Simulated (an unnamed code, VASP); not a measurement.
One calculation of Pd, two programs

The input INCAR:

```
SYSTEM = Pd
PREC = Accurate
ENCUT = 520
EDIFF = 1E-6
ISMEAR = -1
SIGMA = 0.1
LREAL = .False.
LASPH = .True.
NELM = 80
ALGO = Normal
ISIF = 2
LWAVE = .False.
LCHARG = .False.
NBANDS = 17
```

The input KPOINTS:

```
Automatic mesh
0
Gamma
  15 15 8
  0 0 0
```

POSCAR

```
Pd
1.0
    2.7695023283      0.0000000000      0.0000000000
   -1.3847511641      2.3984593721      0.0000000000
    0.0000000000      0.0000000000      4.6286777190
Pd
2
Direct
    0.3333333333      0.6666666667      0.2500000000
    0.6666666667      0.3333333333      0.7500000000
```

Input for the unnamed code:

```yaml
crystal:
  lattice:
    - [2.7695023283, 0.0, 0.0]
    - [-1.3847511641, 2.3984593721, 0.0]
    - [0.0, 0.0, 4.628677719]
  atoms:
    - { symbol: Pd, position: [0.3333333333, 0.6666666667, 0.25] }
    - { symbol: Pd, position: [0.6666666667, 0.3333333333, 0.75] }
hamiltonian:
  xc: lda
  pseudopotentials:
    kind: paw
    paw:
      Pd: "pseudopotentials/Pd.paw"
basis:
  ecutwfc: 420
  fft_grid_basis: typed
kpoints:
  mp_grid: { grid: [15, 15, 8], shift: [0, 0, 0] }
magnetization:
  spin_polarized: false
scf:
  occupations: { method: fermi_dirac, width: 0.1 }
  lower_state_search: "off"
output:
  stress: true
```

Alike in both runs: task single point; functional LDA; k mesh 15 × 15 × 8; occupations fermi-dirac, width 0.1 eV; no spin polarisation.

|  | VASP | unnamed code |
| --- | --- | --- |
| version | VASP 6.6.1 | unnamed code |
| potentials or method | VASP PAW LDA potentials, release 64 (Pd), cutoff 520 eV | plane waves (420 eV) with PAW, scalar-relativistic |
| valence electrons in the cell | 20 | 36 |

|  | VASP | unnamed code | unnamed code less VASP |
| --- | --- | --- | --- |
| pressure (GPa) | -13.7 | -13.9 | -0.23 |
| traceless stress, the component that is largest in VASP (GPa) | -0.13 | -0.06 | +0.075 |

LDA's correlation is that of Perdew and Zunger in VASP and of Perdew and Wang (1992) in the unnamed code. VASP's potentials hold 20 valence electrons a cell and the unnamed code's 36, so a difference there can come from the potentials and not from the codes.

Time and hardware:

|  | unnamed code | VASP |
| --- | --- | --- |
| wall time | 0.95 s | not given |
| run on | 2 threads | 1 core |
| processor | Intel Xeon 6975P-C (Granite Rapids) | Intel Xeon 6975P-C (Granite Rapids) |
| launch command | `dft run input.yaml --threads 2 --pin off --max-ram 5120MiB --backend cpu --events-out ev --progress --plain --runs-dir out` | `mpirun -np 1 vasp_std > vasp.out` |

Each time is that of a single run on a host shared with other jobs, which can slow it. A run may also have computed things that aren't shown. The unnamed code was a development build. These times show the scale of the cost.
